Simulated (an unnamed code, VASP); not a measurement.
**Two plane-wave programs on Ca2I**

```
Ca I
1.0
     2.03835    1.17684    7.80682
    -2.03835    1.17684    7.80682
     0.00000   -2.35368    7.80682
Ca I
2 1
Direct
  0.76987 0.76987 0.76987
  0.56355 0.56355 0.56355
  0.99988 0.99988 0.99988
```

Alike in both runs: functional PBE; k mesh 6 × 6 × 6; occupations gaussian, width 0.1 eV; no spin polarisation.

The unnamed code relaxed the structure, and its values are those at the end. VASP's run is a single point on that final structure, the one shown.

|  | VASP | unnamed code |
| --- | --- | --- |
| version | VASP 6.6.1 | unnamed code |
| potentials or method | VASP PAW PBE potentials, release 64 (Ca_sv, I) | scalar-relativistic, plane waves, PAW |
| plane-wave cutoff (eV) | 520 | 420 |
| valence electrons in the cell | 27 | 37 |

```csv
,VASP,unnamed code,unnamed code less VASP
gap on the k mesh at the Fermi level (eV),none,none,-
pressure (GPa),0.2,0.2,-0.03
rms of the force components (eV/Å),0.014,0.014,-0.0005
```

A gap of «none» marks a metal or a gap that the smearing closes. The functional is the same, so the differences come from potentials, cutoffs and numerics. VASP's potentials hold 27 valence electrons a cell and the unnamed code's 37, so a difference there can come from the potentials and not from the codes.

Spin-orbit coupling is off throughout.

Run times:

|  | unnamed code | VASP |
| --- | --- | --- |
| wall time | 72 s | not given |
| run on | 1 thread | 1 core |
| processor | Intel Xeon Platinum 8259CL (Skylake/Cascade Lake) | Intel Xeon Platinum 8488C (Sapphire Rapids) |
| launch command | `dft run input.yaml --threads 1 --pin off --max-ram 2560MiB --backend cpu --events-out ev --progress --plain --runs-dir out` | `mpirun -np 1 vasp_std > vasp.out` |

Each time is that of a single run on a shared host, so it is rough. The unnamed code's time covers its whole relaxation, of 6 steps. The unnamed code was a development build.
